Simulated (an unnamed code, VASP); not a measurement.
# One calculation of BW3, two programs

```
B W
1.0
     3.82394    0.00000    0.00000
     0.00000    3.82394    0.00000
     0.00000    0.00000    3.82394
B W
1 3
Direct
  0.00000 0.00000 0.00000
  0.50000 0.50000 0.00000
  0.50000 0.00000 0.50000
  0.00000 0.50000 0.50000
```

Change from the starting cell: species swapped into the VIr3 type (Pm-3m, No. 221).

Alike in both runs: functional PBE; k mesh 4 × 4 × 4; occupations gaussian, width 0.1 eV; no spin polarisation.

The unnamed code relaxed the structure, and its values are those at the end. VASP's run is a single point on that final structure, the one shown.

```csv
,VASP,unnamed code
version,VASP 6.6.1,unnamed code
potentials or method,"VASP PAW PBE potentials, release 64 (B, W_sv)","scalar-relativistic, plane waves, PAW"
plane-wave cutoff (eV),520,420
valence electrons in the cell,45,45
```

```csv
,VASP,unnamed code,unnamed code less VASP
gap on the k mesh at the Fermi level (eV),none,none,-
pressure (GPa),0.8,0.2,-0.63
```

A gap of «none» marks a metal or a gap that the smearing closes. The functional is the same, so the differences come from potentials, cutoffs and numerics.

The k mesh is coarse, so the values compare programs but aren't converged. Spin-orbit coupling is off throughout.

Run times:

|  | unnamed code | VASP |
| --- | --- | --- |
| wall time | 6.3 s | not given |
| run on | 1 thread | 1 core |
| processor | Arm Neoverse V1 | Intel Xeon 6975P-C (Granite Rapids) |
| launch command | `dft run input.yaml --threads 1 --pin off --max-ram 2560MiB --backend cpu --events-out ev --progress --plain --runs-dir out` | `mpirun -np 1 vasp_std > vasp.out` |

Each run was timed once on a shared host, so it is rough. The unnamed code's time covers its whole relaxation, of 5 steps. The unnamed code was a development build. These times show the scale of the cost.
